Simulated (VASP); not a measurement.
**RaSi2: single point with PBEsol**

Crystal: RaSi2.

```
CELL_PARAMETERS angstrom
0.00000 3.67599 3.67599
3.67599 0.00000 3.67599
3.67599 3.67599 0.00000
ATOMIC_POSITIONS crystal
Ra 0.00272 0.00272 0.99728
Si 0.25000 0.25000 0.25000
Si 0.75000 0.75000 0.75000
```

This cell differs from its parent crystal: atom 1 (Ra) moved 0.02 Å along z.

* Program: VASP 6.6.1
* Task: single point
* Functional: PBEsol
* Potentials or basis: VASP PAW PBE potentials, release 64 (Ra_sv, Si)
* Cutoff: 500 eV
* k mesh: 8 × 8 × 8
* Occupations: gaussian, width 0.05 eV
* Spin: no spin polarisation

| Quantity | Value |
| --- | --- |
| Pressure | 0.0 GPa |
| Largest force | 0.125 eV/Å |
| Band gap on the k mesh | zero (bands 9 and 10 overlap by 0.40 eV) |

Forces in eV/Å, atoms in the order of the input:
```
Ra   0.000  0.000 -0.125
Si   0.000  0.000  0.062
Si   0.000  0.000  0.062
```

Levels at points of the mesh, in eV from the Fermi level:
```csv
k point,band 5,band 6,band 7,band 8,band 9,band 10,band 11,band 12,band 13,band 14
"(0.00, 0.00, 0.00)",-7.93,-5.12,-1.75,-1.75,-1.75,1.87,1.88,1.88,2.90,2.90
"(0.50, 0.00, 0.00)",-6.90,-5.35,-1.10,-1.10,0.06,0.19,0.83,0.83,4.00,4.00
"(0.50, 0.50, 0.00)",-6.36,-5.39,-2.72,-0.28,-0.28,1.41,1.41,2.62,2.69,5.13
"(0.00, 0.50, 0.50)",-6.36,-5.39,-2.72,-0.28,-0.28,1.41,1.41,2.62,2.69,5.15
```

Run time: 2.4 min on 1 thread of Intel Xeon 8259CL (shared host), peak memory 0.32 GiB.

Caveat: the cell differs from its parent crystal (atom 1 (Ra) moved 0.02 Å along z); the PAW data sets were made with another functional, which shifts forces and pressure a little; spin-orbit coupling is left out, which moves the levels of the heavy elements.
